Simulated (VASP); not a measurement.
BP, 4 atoms in the cell. Symmetry: Cmcm, No. 63, orthorhombic system. Conventional cell: a = 2.958 Å, b = 10.727 Å, c = 3.083 Å, α = 90.00°, β = 90.00°, γ = 90.00°. Within 2.6 Å of B (site symmetry m2m) lie 5 P at 2.00 to 2.15 Å. P (site symmetry m2m) has 5 B at 2.00 to 2.15 Å within 2.6 Å. The cell was generated, and may not be a known phase.

- Program: VASP 6.6.1
- Task: relaxation of cell and atoms
- Functional: PBE
- Potentials or basis: VASP PAW PBE potentials, release 64 (B_h, P)
- Cutoff: 1230 eV
- k mesh: 6 × 6 × 6
- Occupations: gaussian, width 0.1 eV
- Spin: no spin polarisation
- Dipole correction: no
- Further INCAR settings: ALGO = Normal; EDIFF = 1e-07; IBRION = 2; EDIFFG = -0.04; NSW = 90; ISIF = 3

Potentials or basis: VASP PAW PBE potentials, release 64 (B_h, P).

Command:

```console
$ cat potpaw_PBE.64/B_h/POTCAR potpaw_PBE.64/P/POTCAR > POTCAR
$ mpirun -np 1 vasp_std > vasp.out
```

Hardware: 1 thread of Intel(R) Xeon(R) Platinum 8259CL CPU @ 2.50GHz (Skylake/Cascade Lake), with other jobs on the host.

**Question.** How long does it take, and how much memory?

**Answer.** Wall time 38 min on 1 thread of Intel(R) Xeon(R) Platinum 8259CL CPU @ 2.50GHz (Skylake/Cascade Lake), with other jobs on the host, peak memory 0.52 GiB. Counts: scf iterations 247, k points 52, ion steps 31.
